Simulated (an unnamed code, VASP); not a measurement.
# One calculation of TiH3, two programs

```xyz
8
Lattice="3.1687 0.0014 0.0000 -1.5831 2.7407 -0.0001 0.0001 -0.0002 5.5826" Properties=species:S:1:pos:R:3 pbc="T T T"
Ti    0.0013    1.8275    1.3934
Ti    1.5835    0.9135    4.1889
H     0.0009    1.8276    3.3148
H     0.0014    1.8282    5.0583
H     1.5849    0.9144    2.2670
H     1.5853    0.9147    0.5234
H     0.0001   -0.0005    1.4043
H    -0.0002    0.0002    4.1799
```

Change from the starting cell: cell x1, atoms moved at random (sigma 0.05 Å) and cell strained at random (1.5 %), then relaxed without symmetry.

Alike in both runs: functional PBE; k mesh 6 × 6 × 4; occupations gaussian, width 0.2 eV; no spin polarisation.

The unnamed code relaxed the structure, and its values are those at the end. VASP's run is a single point on that final structure, the one shown.

```csv
,VASP,unnamed code
version,VASP 6.6.1,unnamed code
potentials or method,"VASP PAW PBE potentials, release 64 (Ti_sv, H), cutoff 520 eV","scalar-relativistic, plane waves, PAW"
valence electrons in the cell,30,30
```

|  | VASP | unnamed code | unnamed code less VASP |
| --- | --- | --- | --- |
| gap on the k mesh at the Fermi level (eV) | none | none | - |
| pressure (GPa) | -0.1 | 0.0 | +0.09 |

A gap of «none» marks a metal or a gap that the smearing closes.

The k mesh is coarse, so the values compare programs but aren't converged.

Time and hardware:

|  | unnamed code | VASP |
| --- | --- | --- |
| wall time | 8.6 s | not given |
| run on | 4 threads | 1 core |
| processor | Intel Xeon Platinum 8488C (Sapphire Rapids) | AMD EPYC 9R45 (Zen 5) |
| launch command | `dft run input.yaml --threads 4 --pin off --max-ram 8192MiB --backend cpu --events-out ev --progress --plain --runs-dir out` | `mpirun -np 1 vasp_std > vasp.out` |

Each time is that of a single run on a shared host, so it is rough. The unnamed code's time covers its whole relaxation, of 5 steps. The unnamed code was a development build.
